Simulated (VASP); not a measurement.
# LaTlS2 (P1) in VASP: a series of runs

The runs below take LaTlS2 through single point, with PBE.

All numbers are computed with VASP 6.6.1; they aren't measurements. Logs are shortened: lines on timing, memory, paths and dates and some standing lists are left out, and cuts for length are marked.

### Step 1. The cell of the first run

The typed cell holds 16 atoms: a = 8.564 Å, b = 8.564 Å, c = 5.941 Å, α = 90.00°, β = 90.00°, γ = 90.00°.

### Step 2. Single point, PBE

File INCAR:

```
ALGO     = Normal         # electronic algorithm
EDIFF    = 1E-7           # SCF threshold, eV
ENCUT    = 520            # plane-wave cutoff, eV
GGA      = PE             # functional
ISIF     = 2              # what is computed and relaxed
ISMEAR   = -1             # smearing method
LASPH    = T              # aspherical terms in the spheres
LCHARG   = T              # write CHGCAR
LELF     = T              # ELF
LREAL    = Auto         
LVHAR    = T            
LWAVE    = F              # write WAVECAR
NBANDS   = 86             # bands
NELM     = 100            # most SCF steps
PREC     = Accurate       # precision mode
SIGMA    = 0.19           # smearing width, eV
```

File KPOINTS:

```
k-points
0
Gamma
  2 2 2
```

File POSCAR:

```
LaTlS2
1.0
    8.5636852803      0.0000000000      0.0000000000
    0.0000000000      8.5636852803      0.0000000000
    0.0000000000      0.0000000000      5.9412961672
Tl S La
4 8 4
Direct
   -0.0021405504      0.0002392661      0.0038883771
    0.0002097228      0.5100098681     -0.0052912696
    0.5133969612     -0.0030664368      0.0010499392
    0.5074485876      0.4913882122     -0.0099732446
   -0.0206915591      0.0031297273      0.5429399426
    0.2497080322      0.2421035958      0.0264812586
   -0.0348058097      0.4857708876      0.5012899401
    0.2275502819      0.7418309749     -0.0126662597
    0.5167132905      0.0307905991      0.5425757123
    0.7459623738      0.2602489381     -0.0455230630
    0.5054898514      0.5003966003      0.4622563701
    0.7307523333      0.7709676131     -0.0021451548
    0.2592103665      0.2403822575      0.4932110633
    0.2502853538      0.7483725511      0.5139928921
    0.7419747214      0.2484701306      0.5033293941
    0.7390069570      0.7567442973      0.5011500717
```

Potentials or basis: VASP PAW PBE potentials, release 64 (Tl_d, S, La).

Started as:

```sh
> cat potpaw_PBE.64/Tl_d/POTCAR potpaw_PBE.64/S/POTCAR potpaw_PBE.64/La/POTCAR > POTCAR
> mpirun -np 1 vasp_std > vasp.out
```

OUTCAR:

```text
EDIFF = 1E-7
   ENCUT = 520
   GGA = PE
   ISIF = 2
   ISMEAR = -1
   LASPH = T
   LREAL = Auto
   NELM = 100
   PREC = Accurate

 ion  position               nearest neighbor table
   1  0.998  0.000  0.004-   5 2.74   8 2.96   6 2.99  12 3.01  10 3.11   5 3.21
   2  0.000  0.510  0.995-   8 2.78   7 2.95   7 3.03  10 3.06   6 3.14  12 3.21
   3  0.513  0.997  0.001-  12 2.69   9 2.74  10 3.02   6 3.09   9 3.23   8 3.28
   4  0.507  0.491  0.990-  11 2.81  10 2.85  12 3.06   6 3.08  11 3.14   8 3.22
   5  0.979  0.003  0.543-   1 2.74  15 2.93  16 2.96  13 3.16  14 3.19   1 3.21
   6  0.250  0.242  0.026-  13 2.77   1 2.99   4 3.08   3 3.09   2 3.14  13 3.17
   7  0.965  0.486  0.501-  15 2.79   2 2.95  16 3.02   2 3.03
   8  0.228  0.742  0.987-   2 2.78  14 2.82   1 2.96  14 3.14   4 3.22   3 3.28
   9  0.517  0.031  0.543-  15 2.69   3 2.74  13 2.86  16 3.03   3 3.23
  10  0.746  0.260  0.954-  15 2.68   4 2.85   3 3.02   2 3.06   1 3.11
  11  0.505  0.500  0.462-   4 2.81  15 2.97  16 2.98  14 3.06  13 3.07   4 3.14
  12  0.731  0.771  0.998-   3 2.69  16 2.95  16 2.99   1 3.01   4 3.06   2 3.21
  13  0.259  0.240  0.493-   6 2.77   9 2.86  11 3.07   5 3.16   6 3.17
  14  0.250  0.748  0.514-   8 2.82  11 3.06   8 3.14   5 3.19
  15  0.742  0.248  0.503-  10 2.68   9 2.69   7 2.79   5 2.93  11 2.97
  16  0.739  0.757  0.501-  12 2.95   5 2.96  11 2.98  12 2.99   7 3.02   9 3.03

  LATTYP: Found a simple tetragonal cell.
 ALAT       =     8.5636852803
 C/A-ratio  =     0.6937779674

  Lattice vectors:

 A1 = (   8.5636852803,   0.0000000000,   0.0000000000)
 A2 = (   0.0000000000,   8.5636852803,   0.0000000000)
 A3 = (   0.0000000000,   0.0000000000,   5.9412961672)

Analysis of symmetry for initial positions (statically):
=====================================================================
 Subroutine PRICEL returns:
 Original cell was already a primitive cell.

 Routine SETGRP: Setting up the symmetry group for a
 simple tetragonal supercell.

 Subroutine GETGRP returns: Found  1 space group operations
 (whereof  1 operations were pure point group operations)
 out of a pool of 16 trial point group operations.

The static configuration has the point symmetry C_1 .

Analysis of symmetry for dynamics (positions and initial velocities):
=====================================================================
 Subroutine PRICEL returns:
 Original cell was already a primitive cell.

 Routine SETGRP: Setting up the symmetry group for a
 simple tetragonal supercell.

 Subroutine GETGRP returns: Found  1 space group operations
 (whereof  1 operations were pure point group operations)
 out of a pool of 16 trial point group operations.

The dynamic configuration has the point symmetry C_1 .

 Subroutine INISYM returns: Found  1 space group operations
 (whereof  1 operations are pure point group operations),
 and found     1 'primitive' translations

----------------------------------------------------------------------------------------

                                     Primitive cell

  volume of cell :     435.7151

  direct lattice vectors                    reciprocal lattice vectors
     8.563685280  0.000000000  0.000000000     0.116772157  0.000000000  0.000000000
     0.000000000  8.563685280  0.000000000     0.000000000  0.116772157  0.000000000
     0.000000000  0.000000000  5.941296167     0.000000000  0.000000000  0.168313441

  length of vectors
     8.563685280  8.563685280  5.941296167     0.116772157  0.116772157  0.168313441

  position of ions in fractional coordinates (direct lattice)
     0.997859450  0.000239266  0.003888377
     0.000209723  0.510009868  0.994708730
     0.513396961  0.996933563  0.001049939
     0.507448588  0.491388212  0.990026755
     0.979308441  0.003129727  0.542939943
     0.249708032  0.242103596  0.026481259
[... 8 lines left out ...]
     0.741974721  0.248470131  0.503329394
     0.739006957  0.756744297  0.501150072

  ion indices of the primitive-cell ions
   primitive index   ion index
                 1           1
                 2           2
                 3           3
                 4           4
                 5           5
                 6           6
[... 8 lines left out ...]
                15          15
                16          16

----------------------------------------------------------------------------------------

 KPOINTS: k-points

Automatic generation of k-mesh.
 Grid dimensions read from file:
 generate k-points for:    2    2    2

 Generating k-lattice:

  Cartesian coordinates                     Fractional coordinates (reciprocal lattice)
     0.058386078  0.000000000  0.000000000     0.500000000  0.000000000  0.000000000
     0.000000000  0.058386078  0.000000000     0.000000000  0.500000000  0.000000000
     0.000000000  0.000000000  0.084156720     0.000000000  0.000000000  0.500000000

  Length of vectors
     0.058386078  0.058386078  0.084156720

  Shift w.r.t. Gamma in fractional coordinates (k-lattice)
     0.000000000  0.000000000  0.000000000

 Subroutine IBZKPT returns following result:
 ===========================================

 Found      8 irreducible k-points:

 Following reciprocal coordinates:
            Coordinates               Weight
  0.000000  0.000000  0.000000      1.000000
  0.500000  0.000000  0.000000      1.000000
  0.000000  0.500000  0.000000      1.000000
  0.500000  0.500000  0.000000      1.000000
  0.000000  0.000000  0.500000      1.000000
  0.500000  0.000000  0.500000      1.000000
  0.000000  0.500000  0.500000      1.000000
  0.500000  0.500000  0.500000      1.000000
   k-points           NKPTS =      8   k-points in BZ     NKDIM =      8   number of bands    NBANDS=     86
   number of dos      NEDOS =    301   number of ions     NIONS =     16
   total plane-waves  NPLWV = 196608
   dimension x,y,z NGX =    64 NGY =   64 NGZ =   48
   dimension x,y,z NGXF=   128 NGYF=  128 NGZF=   96
   ions per type =               4   8   4
   NGX,Y,Z   is equivalent  to a cutoff of  12.42, 12.42, 13.43 a.u.
   NGXF,Y,Z  is equivalent  to a cutoff of  24.85, 24.85, 26.86 a.u.
 SYSTEM =  unknown system
   PREC   = accura    normal or accurate (medium, high low for compatibility)
   ISTART =      0    job   : 0-new  1-cont  2-samecut
   ICHARG =      2    charge: 1-file 2-atom 10-const
   ISPIN  =      1    spin polarized calculation?
   LNONCOLLINEAR =      F non collinear calculations
   LSORBIT =      F    spin-orbit coupling
   LASPH  =      T    aspherical Exc in radial PAW
   ENCUT  =  520.0 eV  38.22 Ry    6.18 a.u.  15.92 15.92 11.05*2*pi/ulx,y,z
   NELM   =    100;   NELMIN=  2; NELMDL= -5     # of ELM steps
   EDIFF  = 0.1E-06   stopping-criterion for ELM
   LREAL  =      T    real-space projection
   EDIFFG = 0.1E-05   stopping-criterion for IOM
   NSW    =      0    number of steps for IOM
   IBRION =     -1    ionic relax: 0-MD 1-quasi-New 2-CG
   NFREE  =      0    steps in history (QN), initial steepest desc. (CG)
   ISIF   =      2    stress and relaxation
   ISYM   =      2    0-nonsym 1-usesym 2-fastsym
   POTIM  = 0.5000    time-step for ionic-motion
   TEBEG  =    0.0;   TEEND  =   0.0 temperature during run
   PSTRESS=    0.0 pullay stress
   NELECT =     144.0000    total number of electrons
   NUPDOWN=      -1.0000    fix difference up-down
   EMIN   =  10.00;   EMAX   =-10.00  energy-range for DOS
   EFERMI =   0.00;   METHOD = LEGACY
   ISMEAR =    -1;   SIGMA  =   0.19  broadening in eV -4-tet -1-fermi 0-gaus
   EFERMI_NEDOS =   21; number of points for ismear=-14 and -15
   IALGO  =     38    algorithm
   IMIX   =      4    mixing-type and parameters
     AMIX     =   0.40;   BMIX     =  1.00
     AMIX_MAG =   1.60;   BMIX_MAG =  1.00
  volume/ion in A,a.u.               =      27.23       183.77
  Fermi-wavevector in a.u.,A,eV,Ry     =   1.131865  2.138916 17.430687  1.281119
  Thomas-Fermi vector in A             =   2.268565
   LORBIT       =      0    0 simple, 1 ext, 2 COOP (PROOUT), +10 PAW based schemes
   GGA     = PE    functional components
   LHFCALC =     F    Hartree Fock is set to
   AEXX    =    0.0000 exact exchange contribution
   IVDW    =     0    specifies the selected vdW correction
   LEPSILON=     F    determine dielectric tensor
   LRPA    =     F    only Hartree local field effects (RPA)
 non-spin polarized calculation
  energy-cutoff  :      520.00
  volume of cell :      435.72
 maximum number of plane-waves:     11800
 NGX is ok and might be reduce to    64
   NGX = 31   NGY = 31   NGZ = 23

 number of electron     144.0000004 magnetization

 Free energy of the ion-electron system (eV)
  ---------------------------------------------------
  ext. energy  EPLUGINS =         0.00000000
  ---------------------------------------------------
  free energy    TOTEN  =       -80.76386361 eV

  energy without entropy =      -80.17026875  energy(sigma->0) =      -80.46706618

 E-fermi :   6.3318     XC(G=0):  -9.4526

 val. band max:        6.3164816214   @ k =   0.0000   0.0000   0.0000
 cond. band min:       6.4241382560   @ k =   0.0000   0.0000   0.0000
 fundamental gap:      0.1076566346
 Fermi energy:         6.3318288159

 k-point     1 :       0.0000    0.0000    0.0000
  band No.  band energies     occupation
      1     -27.4066      2.00000
      2     -27.1623      2.00000
      3     -27.0980      2.00000
      4     -26.4385      2.00000
      5     -11.2718      2.00000
      6     -11.2556      2.00000
[... 76 lines left out ...]
     83       7.6427      0.00201
     84       7.6605      0.00184

 k-point     2 :       0.5000    0.0000    0.0000
  band No.  band energies     occupation
      1     -27.4064      2.00000
      2     -27.1622      2.00000
      3     -27.0981      2.00000
      4     -26.4386      2.00000
      5     -11.2297      2.00000
      6     -11.1612      2.00000
[... 511 lines left out ...]
     83       7.6055      0.00245
     84       7.6289      0.00217

 k-point     8 :       0.5000    0.5000    0.5000
  band No.  band energies     occupation
      1     -27.4058      2.00000
      2     -27.1620      2.00000
      3     -27.0976      2.00000
      4     -26.4382      2.00000
      5     -11.2319      2.00000
      6     -11.1555      2.00000
[... 76 lines left out ...]
     83       7.5623      0.00308
     84       7.5650      0.00303
 [bands above 84 left out]

------------------------ aborting loop because EDIFF is reached ----------------------------------------

  FORCE on cell =-STRESS in cart. coord.  units (eV):
  Direction    XX          YY          ZZ          XY          YZ          ZX
  --------------------------------------------------------------------------------------
  -------------------------------------------------------------------------------------
  Total        2.9892711      2.5631352     12.5896278      1.2056021     -0.1797911     -0.0644400
  in kB       10.9919130      9.4249596     46.2935916      4.4331456     -0.6611138     -0.2369537
  external PRESSURE =      22.2368214 kB  Pullay stress =       0.0000000 kB

 VOLUME and BASIS-vectors are now :
 -----------------------------------------------------------------------------
  energy-cutoff  :      520.00
  volume of cell :      435.72
      direct lattice vectors                 reciprocal lattice vectors
     8.563685280  0.000000000  0.000000000     0.116772157  0.000000000  0.000000000
     0.000000000  8.563685280  0.000000000     0.000000000  0.116772157  0.000000000
     0.000000000  0.000000000  5.941296167     0.000000000  0.000000000  0.168313441

 POSITION                                       TOTAL-FORCE (eV/Angst)
 -----------------------------------------------------------------------------------
      8.54535      0.00205      0.02310        -0.021847      0.165098      0.508170
      0.00180      4.36756      5.90986        -0.256551     -0.361178      0.102930
      4.39657      8.53743      0.00624        -0.656821      0.360429      0.590714
      4.34563      4.20809      5.88204        -0.281967      0.124830     -0.374142
      8.38649      0.02680      3.22577         0.632965     -0.336512     -0.787667
      2.13842      2.07330      0.15733        -0.143881      0.258188     -0.169761
[... 8 lines left out ...]
      6.35404      2.12782      2.99043         0.656332      0.534650     -0.652414
      6.32862      6.48052      2.97748         0.348975     -0.287341      0.075039
 -----------------------------------------------------------------------------------
    total drift:                               -0.002209     -0.000176     -0.002746

  FREE ENERGIE OF THE ION-ELECTRON SYSTEM (eV)
  ---------------------------------------------------
  free  energy   TOTEN  =       -80.7638636095 eV

  energy  without entropy=      -80.1702687475  energy(sigma->0) =      -80.46706618
```

Wall time 14 min (1 thread of Intel Xeon 6975P-C (Granite Rapids), shared host); peak memory 0.57 GiB.

Results:

```
Free energy            : -80.7639 eV
Pressure               : 2.2 GPa
Largest force          : 1.933 eV/Å
Band gap on the k mesh : zero (bands 72 and 73 overlap by 0.13 eV)
```

Forces on the atoms (eV/Å):
```
Tl  -0.022  0.165  0.508
Tl  -0.257 -0.361  0.103
Tl  -0.657  0.360  0.591
Tl  -0.282  0.125 -0.374
S    0.633 -0.337 -0.788
S   -0.144  0.258 -0.170
S    0.966  0.788 -0.138
S    0.515  0.358  0.091
S   -1.124 -1.368 -0.776
S    0.065 -0.186  0.905
S   -0.508  0.250  0.529
S    0.581 -0.762 -0.008
La  -0.567  0.474  0.214
La  -0.206 -0.012 -0.110
La   0.656  0.535 -0.652
La   0.349 -0.287  0.075
```

Caveat: the k points lie up to 0.53 Å⁻¹ apart; spin-orbit coupling is left out, which moves the levels of the heavy elements; forces of over 1 eV/Å act on the atoms, so gaps and moduli don't describe the material at rest.

### Step 3. Single point, PBE

File INCAR:

```
ALGO = Normal
EDIFF = 1E-6
ENCUT = 520
GGA = PE
ISIF = 2
ISMEAR = -1
LASPH = T
LCHARG = T
LELF = T
LREAL = Auto
LVHAR = T
LWAVE = F
NBANDS = 86
NELM = 60
PREC = Accurate
SIGMA = 0.19
```

KPOINTS is that of step 2.

File POSCAR:

```
LaTlS2
1.0
    8.5636852803      0.0000000000      0.0000000000
    0.0000000000      8.5636852803      0.0000000000
    0.0000000000      0.0000000000      5.9412961672
Tl S La
4 8 4
Direct
   -0.0030708742      0.0004415155      0.0059887605
    0.0001557741      0.5140952587     -0.0074729485
    0.5187542343     -0.0041851141      0.0020024250
    0.5104728697      0.4877714282     -0.0145680332
   -0.0270853018      0.0031937185      0.5570372031
    0.2490076328      0.2397263483      0.0368730987
   -0.0459983041      0.4825891967      0.5010827463
    0.2198678417      0.7396571444     -0.0174790142
    0.5197048764      0.0389068478      0.5565405102
    0.7444713101      0.2639217727     -0.0603095671
    0.5058827897      0.5015071035      0.4489804792
    0.7246609137      0.7771237244     -0.0031077394
    0.2626445188      0.2366824485      0.4905852053
    0.2502155240      0.7476675976      0.5198380813
    0.7390898653      0.2482675309      0.5039854799
    0.7346059312      0.7593825307      0.5017354658
```

Potentials or basis: VASP PAW PBE potentials, release 64 (Tl_d, S, La).

Started as:

```sh
> cat potpaw_PBE.64/Tl_d/POTCAR potpaw_PBE.64/S/POTCAR potpaw_PBE.64/La/POTCAR > POTCAR
> mpirun -np 1 vasp_std > vasp.out
```

Wall time 9.5 min (1 thread of Intel Xeon 6975P-C (Granite Rapids), shared host); peak memory 0.57 GiB.

It converged, with:

```yaml
Free_energy: -79.8153 eV
Pressure: 3.4 GPa
Largest_force: 2.713 eV/Å
Band_gap_on_the_k_mesh: zero (bands 72 and 73 overlap by 0.11 eV)
```

Forces in eV/Å, atoms in the order of the input:
```
Tl  -0.014  0.212  0.730
Tl  -0.453 -0.607  0.150
Tl  -1.043  0.704  0.852
Tl  -0.430  0.200 -0.490
S    0.761 -0.418 -1.090
S   -0.173  0.317 -0.362
S    1.292  1.175 -0.170
S    0.769  0.561  0.160
S   -1.590 -1.969 -0.976
S    0.148 -0.238  1.551
S   -0.624  0.309  0.716
S    0.934 -1.214 -0.019
La  -0.776  0.660  0.373
La  -0.250 -0.021 -0.202
La   0.981  0.736 -1.310
La   0.468 -0.407  0.088
```

Stress tensor (GPa, compression positive):
```
 2.36  0.67 -0.06
 0.67  2.09 -0.15
-0.06 -0.15  5.64
```

Levels at points of the mesh, in eV from the Fermi level:
| k point | band 70 | band 71 | band 72 | band 73 | band 74 | band 75 |
| --- | --- | --- | --- | --- | --- | --- |
| (0.00, 0.00, 0.00) | -1.59 | -0.51 | -0.11 | 0.06 | 0.40 | 0.56 |
| (0.50, 0.00, 0.00) | -1.48 | -1.15 | -0.97 | 0.20 | 0.54 | 0.76 |
| (0.00, 0.50, 0.00) | -1.41 | -1.13 | -1.08 | 0.23 | 0.54 | 0.80 |
| (0.50, 0.50, 0.00) | -0.87 | -0.74 | -0.61 | 0.66 | 0.66 | 0.79 |
| (0.00, 0.00, 0.50) | -0.75 | -0.46 | 0.17 | 0.20 | 0.83 | 0.89 |
| (0.50, 0.00, 0.50) | -0.67 | -0.53 | -0.40 | 0.22 | 0.60 | 1.05 |
| (0.00, 0.50, 0.50) | -0.64 | -0.58 | -0.35 | 0.27 | 0.56 | 1.03 |
| (0.50, 0.50, 0.50) | -0.35 | -0.33 | -0.22 | 0.66 | 0.86 | 0.90 |

Caveat: the k points lie up to 0.53 Å⁻¹ apart; spin-orbit coupling is left out, which moves the levels of the heavy elements; forces of over 1 eV/Å act on the atoms, so gaps and moduli don't describe the material at rest.

The gap in the log of VASP goes by the Fermi energy; the results here count the filled bands.